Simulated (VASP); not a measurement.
# ScF3 (Pm-3m) in VASP: further runs

Runs on ScF3. Level: LDA. Tasks: single point, relaxation of cell and atoms.

Everything below comes from runs of VASP 6.6.1. Logs are shortened: lines on timing, memory, paths and dates and some standing lists are left out, and cuts for length are marked.

### 1 The cell of the first run

The structure is cubic, space group Pm-3m (No. 221). The conventional cell has a = 3.219 Å, b = 3.219 Å, c = 3.219 Å, α = 90.00°, β = 90.00°, γ = 90.00°. Within 3.0 Å of Sc (site symmetry m-3m) lie 12 F at 2.28 Å. Within 3.0 Å of F (site symmetry 4/mmm) lie 4 Sc at 2.28 Å and 8 F at 2.28 Å.

### 2 Single point, LDA

INCAR reads:

```
SYSTEM = ScF3
ALGO     = Normal         ! electronic algorithm
EDIFF    = 1E-6           ! SCF threshold, eV
ENCUT    = 600            ! plane-wave cutoff, eV
GGA      = CA             ! functional
GGA_COMPAT= .FALSE.      
ISIF     = 2              ! what is computed and relaxed
ISMEAR   = 0              ! smearing method
LASPH    = .TRUE.         ! aspherical terms in the spheres
LCHARG   = .FALSE.        ! write CHGCAR
LREAL    = .FALSE.        ! projectors in reciprocal space
LWAVE    = .FALSE.        ! write WAVECAR
NBANDS   = 24             ! bands
NELM     = 120            ! most SCF steps
PREC     = Accurate       ! precision mode
SIGMA    = 0.02           ! smearing width, eV
```

KPOINTS reads:

```
k-points
0
G
  5 5 5
  0 0 0
```

POSCAR reads:

```
ScF3
1.0
    3.2187933771      0.0000000000      0.0000000000
    0.0000000000      3.2187933771      0.0000000000
    0.0000000000      0.0000000000      3.2187933771
Sc F
1 3
Direct
    0.0000000000      0.0000000000      0.0000000000
    0.0000000000      0.5000000000      0.5000000000
    0.5000000000      0.0000000000      0.5000000000
    0.5000000000      0.5000000000      0.0000000000
```

Potentials or basis: VASP PAW LDA potentials, release 64 (Sc_sv, F).

The run is started by

```bash
$ cat potpaw_LDA.64/Sc_sv/POTCAR potpaw_LDA.64/F/POTCAR > POTCAR
$ mpirun -np 1 vasp_std > vasp.out
```

OUTCAR:

```text
SYSTEM = ScF3
   EDIFF = 1E-6
   ENCUT = 600
   GGA = CA
   ISIF = 2
   ISMEAR = 0
   LASPH = .TRUE.
   LREAL = .FALSE.
   NELM = 120
   PREC = Accurate

 ion  position               nearest neighbor table
   1  0.000  0.000  0.000-   2 2.28   3 2.28   4 2.28   2 2.28   3 2.28   2 2.28   4 2.28   2 2.28
                             3 2.28   4 2.28   3 2.28   4 2.28
   2  0.000  0.500  0.500-   1 2.28   1 2.28   1 2.28   1 2.28
   3  0.500  0.000  0.500-   1 2.28   1 2.28   1 2.28   1 2.28
   4  0.500  0.500  0.000-   1 2.28   1 2.28   1 2.28   1 2.28

  LATTYP: Found a simple cubic cell.
 ALAT       =     3.2187933771

  Lattice vectors:

 A1 = (   3.2187933771,   0.0000000000,   0.0000000000)
 A2 = (   0.0000000000,   3.2187933771,   0.0000000000)
 A3 = (   0.0000000000,   0.0000000000,   3.2187933771)

Analysis of symmetry for initial positions (statically):
=====================================================================
 Subroutine PRICEL returns:
 Original cell was already a primitive cell.

 Routine SETGRP: Setting up the symmetry group for a
 simple cubic supercell.

 Subroutine GETGRP returns: Found 48 space group operations
 (whereof 48 operations were pure point group operations)
 out of a pool of 48 trial point group operations.

The static configuration has the point symmetry O_h .

Analysis of symmetry for dynamics (positions and initial velocities):
=====================================================================
 Subroutine PRICEL returns:
 Original cell was already a primitive cell.

 Routine SETGRP: Setting up the symmetry group for a
 simple cubic supercell.

 Subroutine GETGRP returns: Found 48 space group operations
 (whereof 48 operations were pure point group operations)
 out of a pool of 48 trial point group operations.

The dynamic configuration has the point symmetry O_h .

 Subroutine INISYM returns: Found 48 space group operations
 (whereof 48 operations are pure point group operations),
 and found     1 'primitive' translations

----------------------------------------------------------------------------------------

                                     Primitive cell

  volume of cell :      33.3487

  direct lattice vectors                    reciprocal lattice vectors
     3.218793377  0.000000000  0.000000000     0.310675425  0.000000000  0.000000000
     0.000000000  3.218793377  0.000000000     0.000000000  0.310675425  0.000000000
     0.000000000  0.000000000  3.218793377     0.000000000  0.000000000  0.310675425

  length of vectors
     3.218793377  3.218793377  3.218793377     0.310675425  0.310675425  0.310675425

  position of ions in fractional coordinates (direct lattice)
     0.000000000  0.000000000  0.000000000
     0.000000000  0.500000000  0.500000000
     0.500000000  0.000000000  0.500000000
     0.500000000  0.500000000  0.000000000

  ion indices of the primitive-cell ions
   primitive index   ion index
                 1           1
                 2           2
                 3           3
                 4           4

----------------------------------------------------------------------------------------

 KPOINTS: k-points

Automatic generation of k-mesh.
 Grid dimensions read from file:
 generate k-points for:    5    5    5

 Generating k-lattice:

  Cartesian coordinates                     Fractional coordinates (reciprocal lattice)
     0.062135085  0.000000000  0.000000000     0.200000000  0.000000000  0.000000000
     0.000000000  0.062135085  0.000000000     0.000000000  0.200000000  0.000000000
     0.000000000  0.000000000  0.062135085     0.000000000  0.000000000  0.200000000

  Length of vectors
     0.062135085  0.062135085  0.062135085

  Shift w.r.t. Gamma in fractional coordinates (k-lattice)
     0.000000000  0.000000000  0.000000000

 Subroutine IBZKPT returns following result:
 ===========================================

 Found     10 irreducible k-points:

 Following reciprocal coordinates:
            Coordinates               Weight
  0.000000  0.000000  0.000000      1.000000
  0.200000  0.000000  0.000000      6.000000
  0.400000  0.000000  0.000000      6.000000
  0.200000  0.200000  0.000000     12.000000
  0.400000  0.200000  0.000000     24.000000
  0.400000  0.400000  0.000000     12.000000
  0.200000  0.200000  0.200000      8.000000
  0.400000  0.200000  0.200000     24.000000
  0.400000  0.400000  0.200000     24.000000
  0.400000  0.400000  0.400000      8.000000
   k-points           NKPTS =     10   k-points in BZ     NKDIM =     10   number of bands    NBANDS=     24
   number of dos      NEDOS =    301   number of ions     NIONS =      4
   total plane-waves  NPLWV =  21952
   dimension x,y,z NGX =    28 NGY =   28 NGZ =   28
   dimension x,y,z NGXF=    56 NGYF=   56 NGZF=   56
   ions per type =               1   3
   NGX,Y,Z   is equivalent  to a cutoff of  14.46, 14.46, 14.46 a.u.
[... 23 lines left out ...]
   NUPDOWN=      -1.0000    fix difference up-down
   EMIN   =  10.00;   EMAX   =-10.00  energy-range for DOS
   EFERMI =   0.00;   METHOD = LEGACY
   ISMEAR =     0;   SIGMA  =   0.02  broadening in eV -4-tet -1-fermi 0-gaus
   EFERMI_NEDOS =   21; number of points for ismear=-14 and -15
   IALGO  =     38    algorithm
   IMIX   =      4    mixing-type and parameters
     AMIX     =   0.40;   BMIX     =  1.00
     AMIX_MAG =   1.60;   BMIX_MAG =  1.00
  volume/ion in A,a.u.               =       8.34        56.26
  Fermi-wavevector in a.u.,A,eV,Ry     =   1.614724  3.051387 35.474942  2.607335
  Thomas-Fermi vector in A             =   2.709587
   LORBIT       =      0    0 simple, 1 ext, 2 COOP (PROOUT), +10 PAW based schemes
   GGA     = CA    functional components
   LHFCALC =     F    Hartree Fock is set to
   AEXX    =    0.0000 exact exchange contribution
   IVDW    =     0    specifies the selected vdW correction
   LEPSILON=     F    determine dielectric tensor
   LRPA    =     F    only Hartree local field effects (RPA)
 non-spin polarized calculation
 Gauss-broadening in eV      SIGMA  =   0.02
  energy-cutoff  :      600.00
  volume of cell :       33.35
 maximum number of plane-waves:      1141
 NGX is ok and might be reduce to    28

 number of electron      31.9999992 magnetization

 Free energy of the ion-electron system (eV)
  ---------------------------------------------------
  ext. energy  EPLUGINS =         0.00000000
  ---------------------------------------------------
  free energy    TOTEN  =       -26.98417859 eV

  energy without entropy =      -26.98417859  energy(sigma->0) =      -26.98417859

 E-fermi :   3.7791     XC(G=0): -13.1390

 val. band max:        3.6747082491   @ k =   0.4000   0.4000   0.2000
 cond. band min:       5.9245017856   @ k =   0.0000   0.0000   0.0000
 fundamental gap:      2.2497935365
 Fermi energy:         3.7790595581

 k-point     1 :       0.0000    0.0000    0.0000
  band No.  band energies     occupation
      1     -44.7176      2.00000
      2     -23.5050      2.00000
      3     -23.5050      2.00000
      4     -23.5050      2.00000
      5     -19.4740      2.00000
      6     -16.5242      2.00000
[... 16 lines left out ...]
     23      20.4481      0.00000
     24      23.5956      0.00000

 k-point     2 :       0.2000    0.0000    0.0000
  band No.  band energies     occupation
      1     -44.7067      2.00000
      2     -23.7306      2.00000
      3     -23.4914      2.00000
      4     -23.4914      2.00000
      5     -19.0870      2.00000
      6     -16.7317      2.00000
[... 16 lines left out ...]
     23      21.0719      0.00000
     24      21.4670      0.00000

 k-point     3 :       0.4000    0.0000    0.0000
  band No.  band energies     occupation
      1     -44.6892      2.00000
      2     -24.0508      2.00000
      3     -23.4694      2.00000
      4     -23.4694      2.00000
      5     -18.2464      2.00000
      6     -17.3329      2.00000
[... 16 lines left out ...]
     23      17.9381      0.00000
     24      22.3111      0.00000
[... 136 lines left out ...]
 k-point     9 :       0.4000    0.4000    0.2000
  band No.  band energies     occupation
      1     -44.6538      2.00000
      2     -23.8363      2.00000
      3     -23.8005      2.00000
      4     -23.5434      2.00000
      5     -17.7140      2.00000
      6     -17.2005      2.00000
[... 16 lines left out ...]
     23      19.5868      0.00000
     24      19.6478      0.00000

 k-point    10 :       0.4000    0.4000    0.4000
  band No.  band energies     occupation
      1     -44.6388      2.00000
      2     -23.7484      2.00000
      3     -23.7071      2.00000
      4     -23.7071      2.00000
      5     -17.5871      2.00000
      6     -17.3667      2.00000
[... 16 lines left out ...]
     23      20.4411      0.00000
     24      21.0037      0.00000

------------------------ aborting loop because EDIFF is reached ----------------------------------------

  FORCE on cell =-STRESS in cart. coord.  units (eV):
  Direction    XX          YY          ZZ          XY          YZ          ZX
  --------------------------------------------------------------------------------------
  -------------------------------------------------------------------------------------
  Total        2.2155568      2.2155568      2.2155568      0.0000000     -0.0000000      0.0000000
  in kB      106.4422790    106.4422790    106.4422790      0.0000000     -0.0000000      0.0000000
  external PRESSURE =     106.4422790 kB  Pullay stress =       0.0000000 kB

 VOLUME and BASIS-vectors are now :
 -----------------------------------------------------------------------------
  energy-cutoff  :      600.00
  volume of cell :       33.35
      direct lattice vectors                 reciprocal lattice vectors
     3.218793377  0.000000000  0.000000000     0.310675425  0.000000000  0.000000000
     0.000000000  3.218793377  0.000000000     0.000000000  0.310675425  0.000000000
     0.000000000  0.000000000  3.218793377     0.000000000  0.000000000  0.310675425

 POSITION                                       TOTAL-FORCE (eV/Angst)
 -----------------------------------------------------------------------------------
      0.00000      0.00000      0.00000         0.000000      0.000000      0.000000
      0.00000      1.60940      1.60940         0.000000      0.000000      0.000000
      1.60940      0.00000      1.60940         0.000000      0.000000      0.000000
      1.60940      1.60940      0.00000         0.000000      0.000000      0.000000
 -----------------------------------------------------------------------------------
    total drift:                                0.000000      0.000000      0.000000

  FREE ENERGIE OF THE ION-ELECTRON SYSTEM (eV)
  ---------------------------------------------------
  free  energy   TOTEN  =       -26.9841785863 eV

  energy  without entropy=      -26.9841785863  energy(sigma->0) =      -26.98417859
```

Run time: 12 s. Hardware: 1 thread of Intel Xeon (Emerald Rapids), shared host; peak memory 0.14 GiB.

Results:

```yaml
Free_energy: -26.9842 eV
Pressure: 10.6 GPa
Band_gap_on_the_k_mesh: 2.25 eV (least direct gap 2.47 eV)
```

Caveat: the cell stands under pressure; an odd mesh through Γ misses points on the zone boundary, where band edges can lie.

### 3 Relaxation of cell and atoms, LDA, target pressure 10 GPa, at which the enthalpy is minimised

This run uses another cell than the first one, of 21.01 Å³/atom.

INCAR reads:

```
PREC = Accurate ; ENCUT = 600
EDIFF = 1E-7 ; ISMEAR = 0
SIGMA = 0.02 ; LREAL = F
LASPH = T ; NELM = 120
ALGO = Normal ; ISIF = 3
LWAVE = F ; LCHARG = F
GGA = CA ; IBRION = 2
NSW = 60 ; EDIFFG = -0.01
PSTRESS = 100.0 ; GGA_COMPAT = F
NELMIN = 4
```

KPOINTS reads:

```
regular mesh
0
Gamma
  5 5 5
```

POSCAR reads:

```
ScF3
1.0
    4.3800000000      0.0000000000      0.0000000000
    0.0000000000      4.3800000000      0.0000000000
    0.0000000000      0.0000000000      4.3800000000
Sc F
1 3
Direct
    0.0000000000      0.0000000000      0.0000000000
    0.5000000000      0.0000000000      0.0000000000
    0.0000000000      0.0000000000      0.5000000000
    0.0000000000      0.5000000000      0.0000000000
```

Potentials or basis: VASP PAW LDA potentials, release 64 (Sc_sv, F).

The run is started by

```bash
$ cat potpaw_LDA.64/Sc_sv/POTCAR potpaw_LDA.64/F/POTCAR > POTCAR
$ mpirun -np 1 vasp_std > vasp.out
```

Wall time 65 s (1 thread of Intel Xeon 8481C, shared host); peak memory 0.19 GiB.

The run converged. Its results:

```yaml
Free_energy: -29.5124 eV
Relaxed_volume: 14.60 Å³/atom
Relaxed_cell: a = 3.880 Å, b = 3.880 Å, c = 3.880 Å, α = 90.00°, β = 90.00°, γ = 90.00°
Space_group_after_relaxing_to_0.1_Å: Pm-3m (No. 221)
Energy_change_on_relaxing_the_run_minimises_the_enthalpy: -313.2 meV/atom
Ionic_steps: 5
Pressure_after_relaxing: 9.9 GPa
Band_gap_on_the_k_mesh: 6.76 eV (least direct gap 7.21 eV)
```

Step by step:
```
step  energy change (eV)  largest force (eV/Å)  pressure (GPa)  volume (Å³)
   1              0.0000                0.0000          -16.25        84.03
   2              0.3685                0.0000           49.36        48.73
   3             -1.2732                0.0000            9.01        58.76
   4             -1.2465                0.0000           10.14        58.31
   5             -1.2526                0.0000            9.89        58.41
```

Final structure:
```
Sc F
1.0
     3.88002    0.00000    0.00000
     0.00000    3.88002    0.00000
     0.00000    0.00000    3.88002
Sc F
1 3
Direct
  0.00000 0.00000 0.00000
  0.50000 0.00000 0.00000
  0.00000 0.00000 0.50000
  0.00000 0.50000 0.00000
```

Levels at points of the mesh, in eV from the valence-band top:
```csv
k point,band 14,band 15,band 16,band 17,band 18,band 19
"(0.00, 0.00, 0.00)",-0.45,-0.45,-0.45,6.76,6.76,6.76
```

Caveat: the cell is relaxed towards a set pressure, so the run minimises the enthalpy, not the energy; the volume moved by over 15 % at a fixed basis, so the end points are rough; an odd mesh through Γ misses points on the zone boundary, where band edges can lie.

### 4 Relaxation of cell and atoms, LDA, target pressure 20 GPa, at which the enthalpy is minimised

This run uses another cell than the first one, of 16.12 Å³/atom.

INCAR reads:

```
PREC = Accurate
ENCUT = 600
EDIFF = 1E-7
ISMEAR = 0
SIGMA = 0.02
LREAL = False
LASPH = True
NELM = 120
ALGO = Normal
ISIF = 3
LWAVE = False
LCHARG = False
IBRION = 2
NSW = 60
EDIFFG = -0.01
PSTRESS = 200.0
GGA_COMPAT = False
NELMIN = 4
```

KPOINTS is that of step 3.

POSCAR reads:

```
ScF3
1.0
    4.0100000000      0.0000000000      0.0000000000
    0.0000000000      4.0100000000      0.0000000000
    0.0000000000      0.0000000000      4.0100000000
Sc F
1 3
Direct
    0.0000000000      0.0000000000      0.0000000000
    0.0000000000      0.5000000000      0.5000000000
    0.5000000000      0.0000000000      0.5000000000
    0.5000000000      0.5000000000      0.0000000000
```

The run is started by

```bash
$ cat potpaw_LDA.64/Sc_sv/POTCAR potpaw_LDA.64/F/POTCAR > POTCAR
$ mpirun -np 1 vasp_std > vasp.out
```

Run time: 74 s. Hardware: 1 thread of Intel Xeon 8481C, shared host; peak memory 0.17 GiB.

The run converged. Its results:

```yaml
Free_energy: -26.9574 eV
Relaxed_volume: 8.06 Å³/atom
Relaxed_cell: a = 3.183 Å, b = 3.183 Å, c = 3.183 Å, α = 90.00°, β = 90.00°, γ = 90.00°
Space_group_after_relaxing_to_0.1_Å: Pm-3m (No. 221)
Energy_change_on_relaxing_the_run_minimises_the_enthalpy: -1152.1 meV/atom
Ionic_steps: 6
Pressure_after_relaxing: 20.0 GPa
Band_gap_on_the_k_mesh: 2.30 eV (least direct gap 2.52 eV)
```

The path:
```csv
step,energy change (eV),largest force (eV/Å),pressure (GPa),volume (Å³)
1,0.0000,0.0000,-29.74,64.48
2,-3.5403,0.0000,69.03,28.15
3,-4.6349,0.0000,18.11,32.46
4,-4.5721,0.0000,22.35,31.96
5,-4.6384,0.0000,17.85,32.49
6,-4.6082,0.0000,19.97,32.24
```

Final structure:
```
Sc F
1.0
     3.18259    0.00000    0.00000
     0.00000    3.18259    0.00000
     0.00000    0.00000    3.18259
Sc F
1 3
Direct
  0.00000 0.00000 0.00000
  0.00000 0.50000 0.50000
  0.50000 0.00000 0.50000
  0.50000 0.50000 0.00000
```

Levels at points of the mesh, in eV from the valence-band top:
```tsv
k point	band 12	band 13	band 14	band 15	band 16	band 17	band 18	band 19	band 20
(0.00, 0.00, 0.00)	-2.59	-2.59	-0.22	-0.22	-0.22	2.30	2.30	4.00	4.00
```

Caveat: the cell is relaxed towards a set pressure, so the run minimises the enthalpy, not the energy; the volume moved by over 15 % at a fixed basis, so the end points are rough; an odd mesh through Γ misses points on the zone boundary, where band edges can lie.

### 5 Single point, LDA

This run uses another cell than the first one, of 8.01 Å³/atom.

INCAR reads:

```
SYSTEM = ScF3
ALGO = Normal ; EDIFF = 1E-6
ENCUT = 600 ; GGA_COMPAT = .FALSE.
ISIF = 2 ; ISMEAR = 0
LASPH = .TRUE. ; LCHARG = .FALSE.
LREAL = .FALSE. ; LWAVE = .FALSE.
NBANDS = 24 ; NELM = 120
PREC = Accurate ; SIGMA = 0.02
```

KPOINTS reads:

```
k-points
0
G
  5 5 5
  0 0 0
```

POSCAR reads:

```
ScF3
1.0
    3.1766698548      0.0000000000      0.0000000000
    0.0000000000      3.1766698548      0.0000000000
    0.0000000000      0.0000000000      3.1766698548
Sc F
1 3
Direct
    0.0000000000      0.0000000000      0.0000000000
    0.0000000000      0.5000000000      0.5000000000
    0.5000000000      0.0000000000      0.5000000000
    0.5000000000      0.5000000000      0.0000000000
```

The run is started by

```bash
$ cat potpaw_LDA.64/Sc_sv/POTCAR potpaw_LDA.64/F/POTCAR > POTCAR
$ mpirun -np 1 vasp_std > vasp.out
```

Run time: 9.1 s. Hardware: 1 thread of Intel Xeon (Emerald Rapids), shared host; peak memory 0.14 GiB.

Results (log left out):

```
Free energy            : -26.8521 eV
Pressure               : 20.8 GPa
Band gap on the k mesh : 2.30 eV (least direct gap 2.52 eV)
```

Levels at points of the mesh, in eV from the valence-band top:
```
           k point  band 13  band 14  band 15  band 16  band 17  band 18  band 19  band 20
(0.00, 0.00, 0.00)    -2.61    -0.22    -0.22    -0.22     2.30     2.30     4.02     4.02
```

Caveat: the cell stands under pressure; an odd mesh through Γ misses points on the zone boundary, where band edges can lie.

### 6 Summary

```csv
task,cell,gap on the mesh (eV),pressure (GPa)
single point,"a = 3.219 Å, 4 atoms, atomic positions A",2.25,10.6
relaxation of cell and atoms,"relaxed to 10 GPa from a = 4.380 Å, 4 atoms, atomic positions B",6.76,9.9
relaxation of cell and atoms,"relaxed to 20 GPa from a = 4.010 Å, 4 atoms, atomic positions A",2.30,20.0
single point,"a = 3.177 Å, 4 atoms, atomic positions A",2.30,20.8
```

Alike in all rows: level LDA; potentials or basis VASP PAW LDA potentials, release 64 (Sc_sv, F); no spin polarisation; k mesh 5 × 5 × 5; cutoff (eV) 600; smearing gaussian 0.02 eV.

Caveats: an odd mesh through Γ misses points on the zone boundary, where band edges can lie; the cell stands under pressure (at least some runs); the cell is relaxed towards a set pressure, so the run minimises the enthalpy, not the energy (at least some runs); the volume moved by over 15 % at a fixed basis, so the end points are rough (at least some runs).

Total energies depend on the potentials used, so only differences within one code and one set of settings carry meaning.
